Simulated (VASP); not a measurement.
# Ti6H in VASP: relaxation of the atoms with PBE

Aim: the relaxation of the atoms of Ti6H with PBE.

Program: VASP 6.6.1. These are calculated values, not measurements. Logs are shortened: lines on timing, memory, paths and dates and some standing lists are left out, and cuts for length are marked.

### 1 The cell of the first run

The cell holds a slab with vacuum, 7 atoms: a = 4.604 Å, b = 4.604 Å, c = 19.997 Å, α = 90.00°, β = 90.00°, γ = 120.00°.

### 2 Relaxation of the atoms, PBE

File INCAR:

```
SYSTEM = Ti6H
  ALGO = Normal
  DIPOL = 0.5 0.5 0.330
  EDIFF = 1E-6
  EDIFFG = -0.025
  ENCUT = 520
  GGA = PE
  IBRION = 2
  IDIPOL = 3
  ISIF = 2
  ISMEAR = 0
  KPAR = 4
  LASPH = .TRUE.
  LCHARG = .FALSE.
  LDIPOL = .TRUE.
  LREAL = .FALSE.
  LWAVE = .FALSE.
  NELM = 80
  NSW = 36
  PREC = Accurate
  SIGMA = 0.1
```

File KPOINTS:

```
k-points
0
G
  6 6 1
  0 0 0
```

File POSCAR:

```
Ti6H
1.0
    4.6037402192      0.0000000000      0.0000000000
   -2.3018701096      3.9869559822      0.0000000000
    0.0000000000      0.0000000000     19.9968207719
Ti H
6 1
Selective dynamics
Direct
    0.6666666667      0.3333333333      0.2000317973  F F F
    0.3333333333      0.6666666667      0.2470259945  F F F
    0.0000000000      0.0000000000      0.2940201916  F F F
    0.6666666667      0.3333333333      0.3353091140  F F F
    0.3333333333      0.6666666667      0.3717707007  F F F
    0.0000000000      0.0000000000      0.4249085827  F F F
    0.4444444444      0.2222222222      0.4359103315  F F T
```

Potentials or basis: VASP PAW PBE potentials, release 64 (Ti_sv, H).

On the command line:

```console
$ cat potpaw_PBE.64/Ti_sv/POTCAR potpaw_PBE.64/H/POTCAR > POTCAR
$ mpirun -np 4 vasp_std > vasp.out
```

OUTCAR:

```text
SYSTEM = Ti6H
   EDIFF = 1E-6
   EDIFFG = -0.025
   ENCUT = 520
   GGA = PE
   IBRION = 2
   ISIF = 2
   ISMEAR = 0
   LASPH = .TRUE.
   LREAL = .FALSE.
   NELM = 80
   NSW = 36
   PREC = Accurate

 ion  position               nearest neighbor table
   1  0.667  0.333  0.200-   4 2.71   2 2.82   2 2.82   2 2.82
   2  0.333  0.667  0.247-   5 2.49   3 2.82   3 2.82   3 2.82   1 2.82   1 2.82   1 2.82
   3  0.000  0.000  0.294-   6 2.62   4 2.78   4 2.78   4 2.78   2 2.82   2 2.82   2 2.82
   4  0.667  0.333  0.335-   1 2.71   5 2.76   5 2.76   5 2.76   3 2.78   3 2.78   3 2.78
   5  0.333  0.667  0.372-   2 2.49   4 2.76   4 2.76   4 2.76   6 2.86   6 2.86   6 2.86
   6  0.000  0.000  0.425-   7 1.79   3 2.62   5 2.86   5 2.86   5 2.86
   7  0.444  0.222  0.436-   6 1.79

  LATTYP: Found a hexagonal cell.
 ALAT       =     4.6037402192
 C/A-ratio  =     4.3436032052

  Lattice vectors:

 A1 = (   4.6037402192,   0.0000000000,   0.0000000000)
 A2 = (  -2.3018701096,   3.9869559822,   0.0000000000)
 A3 = (   0.0000000000,   0.0000000000,  19.9968207719)

Analysis of symmetry for initial positions (statically):
=====================================================================
 Subroutine PRICEL returns:
 Original cell was already a primitive cell.

 Routine SETGRP: Setting up the symmetry group for a
 hexagonal supercell.

 Subroutine GETGRP returns: Found  2 space group operations
 (whereof  2 operations were pure point group operations)
 out of a pool of 24 trial point group operations.

The static configuration has the point symmetry C_1h.

Analysis of symmetry for dynamics (positions and initial velocities):
=====================================================================
 Subroutine PRICEL returns:
 Original cell was already a primitive cell.

 Routine SETGRP: Setting up the symmetry group for a
 hexagonal supercell.

 Subroutine GETGRP returns: Found  2 space group operations
 (whereof  2 operations were pure point group operations)
 out of a pool of 24 trial point group operations.

The dynamic configuration has the point symmetry C_1h.

Analysis of constrained symmetry for selective dynamics:
=====================================================================
 Subroutine PRICEL returns:
 Original cell was already a primitive cell.

 Routine SETGRP: Setting up the symmetry group for a
 hexagonal supercell.

 Subroutine GETGRP returns: Found  2 space group operations
 (whereof  2 operations were pure point group operations)
 out of a pool of 24 trial point group operations.

The constrained configuration has the point symmetry C_1h.

 Subroutine INISYM returns: Found  2 space group operations
 (whereof  2 operations are pure point group operations),
 and found     1 'primitive' translations

----------------------------------------------------------------------------------------

                                     Primitive cell

  volume of cell :     367.0398

  direct lattice vectors                    reciprocal lattice vectors
     4.603740219  0.000000000  0.000000000     0.217214689  0.125408959  0.000000000
    -2.301870110  3.986955982  0.000000000     0.000000000  0.250817918  0.000000000
     0.000000000  0.000000000 19.996820772     0.000000000  0.000000000  0.050007949

  length of vectors
     4.603740219  4.603740219 19.996820772     0.250817918  0.250817918  0.050007949

  position of ions in fractional coordinates (direct lattice)
     0.666666667  0.333333333  0.200031797
     0.333333333  0.666666667  0.247025994
     0.000000000  0.000000000  0.294020192
     0.666666667  0.333333333  0.335309114
     0.333333333  0.666666667  0.371770701
     0.000000000  0.000000000  0.424908583
     0.444444444  0.222222222  0.435910331

  ion indices of the primitive-cell ions
   primitive index   ion index
                 1           1
                 2           2
                 3           3
                 4           4
                 5           5
                 6           6
                 7           7

----------------------------------------------------------------------------------------

 KPOINTS: k-points

Automatic generation of k-mesh.
 Grid dimensions read from file:
 generate k-points for:    6    6    1

 Generating k-lattice:

  Cartesian coordinates                     Fractional coordinates (reciprocal lattice)
     0.036202448  0.020901493  0.000000000     0.166666667  0.000000000  0.000000000
     0.000000000  0.041802986  0.000000000     0.000000000  0.166666667  0.000000000
     0.000000000  0.000000000  0.050007949     0.000000000  0.000000000  1.000000000

  Length of vectors
     0.041802986  0.041802986  0.050007949

  Shift w.r.t. Gamma in fractional coordinates (k-lattice)
     0.000000000  0.000000000  0.000000000

 Subroutine IBZKPT returns following result:
 ===========================================

 Found     13 irreducible k-points:

 Following reciprocal coordinates:
            Coordinates               Weight
  0.000000  0.000000  0.000000      1.000000
  0.166667  0.000000  0.000000      2.000000
  0.000000  0.166667  0.000000      4.000000
  0.333333  0.000000  0.000000      2.000000
  0.000000  0.333333  0.000000      4.000000
  0.500000  0.000000  0.000000      1.000000
  0.000000  0.500000  0.000000      2.000000
  0.166667  0.166667  0.000000      4.000000
 -0.166667  0.333333  0.000000      2.000000
  0.333333  0.166667  0.000000      4.000000
 -0.166667  0.500000  0.000000      4.000000
  0.500000  0.333333  0.000000      4.000000
  0.333333  0.333333  0.000000      2.000000
   k-points           NKPTS =     13   k-points in BZ     NKDIM =     13   number of bands    NBANDS=     43
   number of dos      NEDOS =    301   number of ions     NIONS =      7
   total plane-waves  NPLWV = 194400
   dimension x,y,z NGX =    36 NGY =   36 NGZ =  150
   dimension x,y,z NGXF=    72 NGYF=   72 NGZF=  300
   ions per type =               6   1
   NGX,Y,Z   is equivalent  to a cutoff of  13.00, 13.00, 12.47 a.u.
   NGXF,Y,Z  is equivalent  to a cutoff of  26.00, 26.00, 24.94 a.u.
 SYSTEM =  Ti6H
   PREC   = accura    normal or accurate (medium, high low for compatibility)
   ISTART =      0    job   : 0-new  1-cont  2-samecut
   ICHARG =      2    charge: 1-file 2-atom 10-const
   ISPIN  =      1    spin polarized calculation?
   LNONCOLLINEAR =      F non collinear calculations
   LSORBIT =      F    spin-orbit coupling
   LASPH  =      T    aspherical Exc in radial PAW
   ENCUT  =  520.0 eV  38.22 Ry    6.18 a.u.   8.56  8.56 37.18*2*pi/ulx,y,z
   NELM   =     80;   NELMIN=  2; NELMDL= -5     # of ELM steps
   EDIFF  = 0.1E-05   stopping-criterion for ELM
   LREAL  =      F    real-space projection
   EDIFFG = -.3E-01   stopping-criterion for IOM
   NSW    =     36    number of steps for IOM
   IBRION =      2    ionic relax: 0-MD 1-quasi-New 2-CG
   NFREE  =      1    steps in history (QN), initial steepest desc. (CG)
   ISIF   =      2    stress and relaxation
   ISYM   =      2    0-nonsym 1-usesym 2-fastsym
   POTIM  = 0.5000    time-step for ionic-motion
   TEBEG  =    0.0;   TEEND  =   0.0 temperature during run
   PSTRESS=    0.0 pullay stress
   NELECT =      73.0000    total number of electrons
   NUPDOWN=      -1.0000    fix difference up-down
   EMIN   =  10.00;   EMAX   =-10.00  energy-range for DOS
   EFERMI =   0.00;   METHOD = LEGACY
   ISMEAR =     0;   SIGMA  =   0.10  broadening in eV -4-tet -1-fermi 0-gaus
   EFERMI_NEDOS =   21; number of points for ismear=-14 and -15
   IALGO  =     38    algorithm
   IMIX   =      4    mixing-type and parameters
     AMIX     =   0.40;   BMIX     =  1.00
     AMIX_MAG =   1.60;   BMIX_MAG =  1.00
  volume/ion in A,a.u.               =      52.43       353.84
  Fermi-wavevector in a.u.,A,eV,Ry     =   0.955604  1.805830 12.424560  0.913179
  Thomas-Fermi vector in A             =   2.084457
   LORBIT       =      0    0 simple, 1 ext, 2 COOP (PROOUT), +10 PAW based schemes
   GGA     = PE    functional components
   LHFCALC =     F    Hartree Fock is set to
   AEXX    =    0.0000 exact exchange contribution
   IVDW    =     0    specifies the selected vdW correction
   LEPSILON=     F    determine dielectric tensor
   LRPA    =     F    only Hartree local field effects (RPA)
 conjugate gradient relaxation of ions
 non-spin polarized calculation
 Gauss-broadening in eV      SIGMA  =   0.10
  energy-cutoff  :      520.00
  volume of cell :      367.04
 maximum number of plane-waves:      9981
 NGX is ok and might be reduce to    36

 dipolmoment           0.000000      0.000000      0.123640 electrons x Angstroem

--------------------------------------- Ionic step        1  -------------------------------------------

 number of electron      72.9999980 magnetization

 Free energy of the ion-electron system (eV)
  ---------------------------------------------------
  ext. energy  EPLUGINS =         0.00000000
  ---------------------------------------------------
  free energy    TOTEN  =       -45.43014521 eV

  energy without entropy =      -45.36470782  energy(sigma->0) =      -45.39742652

------------------------ aborting loop because EDIFF is reached ----------------------------------------

 vacuum level on the upper side and lower side of the slab       (xc-potential included)        -0.302        -0.034

  FORCE on cell =-STRESS in cart. coord.  units (eV):
  Direction    XX          YY          ZZ          XY          YZ          ZX
  --------------------------------------------------------------------------------------
  -------------------------------------------------------------------------------------
  Total       -2.3142176     -3.5352817     -1.6940212      1.0574725      0.6517955      1.1289415
  in kB      -10.1018653    -15.4319713     -7.3946259      4.6160072      2.8451732      4.9279785
  external PRESSURE =     -10.9761542 kB  Pullay stress =       0.0000000 kB

 VOLUME and BASIS-vectors are now :
 -----------------------------------------------------------------------------
  energy-cutoff  :      520.00
  volume of cell :      367.04
      direct lattice vectors                 reciprocal lattice vectors
     4.603740219  0.000000000  0.000000000     0.217214689  0.125408959  0.000000000
    -2.301870110  3.986955982  0.000000000     0.000000000  0.250817918  0.000000000
     0.000000000  0.000000000 19.996820772     0.000000000  0.000000000  0.050007949
[... 181 lines left out ...]
  energy  without entropy=      -45.4798863656  energy(sigma->0) =      -45.51112734

--------------------------------------- Ionic step        6  -------------------------------------------

 number of electron      72.9999980 magnetization

 dipolmoment           0.000000      0.000000     -0.028732 electrons x Angstroem

 Free energy of the ion-electron system (eV)
  ---------------------------------------------------
  ext. energy  EPLUGINS =         0.00000000
  ---------------------------------------------------
  free energy    TOTEN  =       -45.54336899 eV

  energy without entropy =      -45.48056389  energy(sigma->0) =      -45.51196644

 E-fermi :   0.0829     XC(G=0):  -4.3734

 val. band max:        0.0436670801   @ k =   0.0000   0.5000   0.0000
 cond. band min:       0.0924521166   @ k =   0.5000   0.3333   0.0000
 fundamental gap:      0.0487850365
 Fermi energy:         0.0829479917

 k-point     1 :       0.0000    0.0000    0.0000
  band No.  band energies     occupation
      1     -56.9895      2.00000
      2     -56.8070      2.00000
      3     -56.3693      2.00000
      4     -56.2612      2.00000
      5     -56.2209      2.00000
      6     -56.1288      2.00000
[... 587 lines left out ...]
     42       0.7062      0.00000
     43       1.1637      0.00000

------------------------ aborting loop because EDIFF is reached ----------------------------------------

 vacuum level on the upper side and lower side of the slab       (xc-potential included)        -0.153         0.052

  FORCE on cell =-STRESS in cart. coord.  units (eV):
  Direction    XX          YY          ZZ          XY          YZ          ZX
  --------------------------------------------------------------------------------------
  -------------------------------------------------------------------------------------
  Total       -2.2548558     -3.5322910     -0.5590907      1.1062913      0.3782429      0.6551355
  in kB       -9.8427433    -15.4189162     -2.4405047      4.8291074      1.6510800      2.8597527
  external PRESSURE =      -9.2340547 kB  Pullay stress =       0.0000000 kB

 VOLUME and BASIS-vectors are now :
 -----------------------------------------------------------------------------
  energy-cutoff  :      520.00
  volume of cell :      367.04
      direct lattice vectors                 reciprocal lattice vectors
     4.603740219  0.000000000  0.000000000     0.217214689  0.125408959  0.000000000
    -2.301870110  3.986955982  0.000000000     0.000000000  0.250817918  0.000000000
     0.000000000  0.000000000 19.996820772     0.000000000  0.000000000  0.050007949
[... 13 lines left out ...]
  FREE ENERGIE OF THE ION-ELECTRON SYSTEM (eV)
  ---------------------------------------------------
  free  energy   TOTEN  =       -45.5433689876 eV

  energy  without entropy=      -45.4805638861  energy(sigma->0) =      -45.51196644

 reached required accuracy - stopping structural energy minimisation

 vacuum level on the upper side and lower side of the slab         3.221         3.436
```

Run time: 12 min. Hardware: 4 MPI ranks of AMD EPYC 7R13 (Zen 3), shared host; peak memory 0.57 GiB.

Results:

```yaml
Free_energy: -45.5434 eV
Energy_gained_by_relaxing: 16.2 meV/atom
Ionic_steps: 6
Band_gap_on_the_k_mesh: zero (an odd number of electrons rules out a gap without spin polarisation)
```

The path:
| step | energy change (eV) | largest force on free atoms (eV/Å) | pressure (GPa) |
| --- | --- | --- | --- |
| 1 | 0.0000 | 0.5724 | -1.10 |
| 2 | -0.0155 | 0.5492 | -1.09 |
| 3 | -0.0575 | 0.4589 | -1.05 |
| 4 | -0.1101 | 0.1354 | -0.95 |
| 5 | -0.1122 | 0.0845 | -0.90 |
| 6 | -0.1132 | 0.0075 | -0.92 |

Final structure:
```
CELL_PARAMETERS angstrom
4.60374 0.00000 0.00000
-2.30187 3.98696 0.00000
0.00000 0.00000 19.99682
ATOMIC_POSITIONS crystal
Ti 0.66667 0.33333 0.20003
Ti 0.33333 0.66667 0.24703
Ti 0.00000 0.00000 0.29402
Ti 0.66667 0.33333 0.33531
Ti 0.33333 0.66667 0.37177
Ti 0.00000 0.00000 0.42491
H 0.44444 0.22222 0.41997
```

The gap in the log of VASP goes by the Fermi energy; the results here count the filled bands.